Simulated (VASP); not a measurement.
Set up this calculation in VASP 6.6.1, as the native input.

- Task: single point
- Functional: PBE
- Potentials or basis: VASP PAW PBE potentials, release 64 (Mo_sv, W_sv)
- Cutoff: 520 eV
- k mesh: 10 × 10 × 14
- Occupations: gaussian, width 0.1 eV
- Spin: no spin polarisation
- Dipole correction: no
- Further INCAR settings: ALGO = Fast; EDIFF = 1e-07; NBANDS = 36

The structure of MoW3 lies in POSCAR:

```
MoW3
1.0
    4.4954007890      0.0000000000      0.0000000000
    0.0000000000      4.4954007890      0.0000000000
    0.0000000000      0.0000000000      3.1766378746
Mo W
1 3
Direct
    0.5000000000      0.5000000000      0.0000000000
    0.0000000000      0.0000000000      0.0000000000
    0.5000000000      0.0000000000      0.5000000000
    0.0000000000      0.5000000000      0.5000000000
```

One way to write it, as run:

INCAR

```
ALGO = Fast
EDIFF = 1E-7
ENCUT = 520
GGA = PE
ISIF = 2
ISMEAR = 0
LASPH = T
LCHARG = F
LREAL = F
LWAVE = F
NBANDS = 36
NELM = 60
PREC = Accurate
SIGMA = 0.1
```

KPOINTS

```
k-points
0
Gamma
  10 10 14
```

Potentials or basis: VASP PAW PBE potentials, release 64 (Mo_sv, W_sv).

Command:

```sh
$ cat potpaw_PBE.64/Mo_sv/POTCAR potpaw_PBE.64/W_sv/POTCAR > POTCAR
$ mpirun -np 1 vasp_std > vasp.out
```

Results of the run:

```
Pressure               : 0.5 GPa
Band gap on the k mesh : zero (bands 28 and 29 overlap by 1.54 eV)
```

Caveat: spin-orbit coupling is left out, which moves the levels of the heavy elements.

Wall time 3.8 min on 1 thread of Intel(R) Xeon(R) 6975P-C (Granite Rapids), on a shared host, peak memory 0.41 GiB.
